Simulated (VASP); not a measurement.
Here is a VASP 6.6.1 calculation.

INCAR

```
SYSTEM = Mg2SO
PREC = Accurate
ENCUT = 600
EDIFF = 1E-6
ISMEAR = 0
SIGMA = 0.01
LREAL = .FALSE.
LASPH = .TRUE.
NELM = 120
ALGO = Normal
ISIF = 2
LWAVE = .FALSE.
LCHARG = .FALSE.
NBANDS = 16
GGA_COMPAT = .FALSE.
```

File KPOINTS:

```
Automatic mesh
0
G
  6 6 2
  0 0 0
```

Contents of POSCAR:

```
Mg2SO
1.0
    3.6271708449      0.0000000000      0.0000000000
   -1.8135854225      3.1412220956      0.0000000000
    0.0000000000      0.0000000000      5.9229709337
O S Mg
1 1 2
Direct
    0.6666666667      0.3333333333     -0.0001401527
    0.3333333333      0.6666666667      0.4966184832
    0.6666666667      0.3333333333      0.6701691248
    0.3333333333      0.6666666667      0.0833525446
```

Potentials or basis: VASP PAW LDA potentials, release 64 (O, S, Mg).

Launch:

```bash
$ cat potpaw_LDA.64/O/POTCAR potpaw_LDA.64/S/POTCAR potpaw_LDA.64/Mg/POTCAR > POTCAR
$ mpirun -np 1 vasp_std > vasp.out
```

(1) What does it give for the pressure?

(2) Estimate the largest force.

(3) What does it give for the band gap on the k mesh?

Answers

(1) -3.4 GPa.

(2) 0.059 eV/Å.

(3) 1.36 eV.

Caveat: the k points lie up to 0.53 Å⁻¹ apart.

Cost: the LDA single point behind this (4 atoms in its input) needed 10 s of wall time on one MPI rank of Intel Xeon 8259CL. The host was shared with other jobs.
